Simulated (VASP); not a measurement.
Runs of VASP 6.6.1 on ZrN. It takes space group Fm-3m (No. 225, cubic). The conventional cell has a = 4.685 Å, b = 4.685 Å, c = 4.685 Å, α = 90.00°, β = 90.00°, γ = 90.00°. Zr (site symmetry m-3m) has 6 N at 2.34 Å within 3.1 Å. N (site symmetry m-3m) has 6 Zr at 2.34 Å within 3.1 Å. 

| fixed moment (μB) | pressure (GPa) | moment (μB) |
| --- | --- | --- |
| 0.4 | (a) | 0.40 |
| 0.5 | -11.4 | 0.50 |
| 0.2 | -12.5 | 0.20 |
| 1.0 | -6.8 | 1.00 |

Alike in all rows: task single point; level PBE; potentials or basis VASP PAW PBE potentials, release 64 (Zr_sv, N); spin collinear; cell as given; k mesh 18 × 18 × 18; cutoff (eV) 600; smearing gaussian 0.15 eV.

Problem. Estimate the missing entries.

Solution. (a) -11.9.

Caveats: the cell stands under tension; the total moment is fixed, so each spin has its own Fermi level and the state may be an excited one.

Timing: 4 timed runs behind this (PBE single point; inputs of 2 atoms) needed 4.4 to 6.3 min of wall time each, on one MPI rank of virtual AMD Turin. Launch command: `mpirun -np 1 vasp_std > vasp.out`. The hosts were shared, so the times are rough.
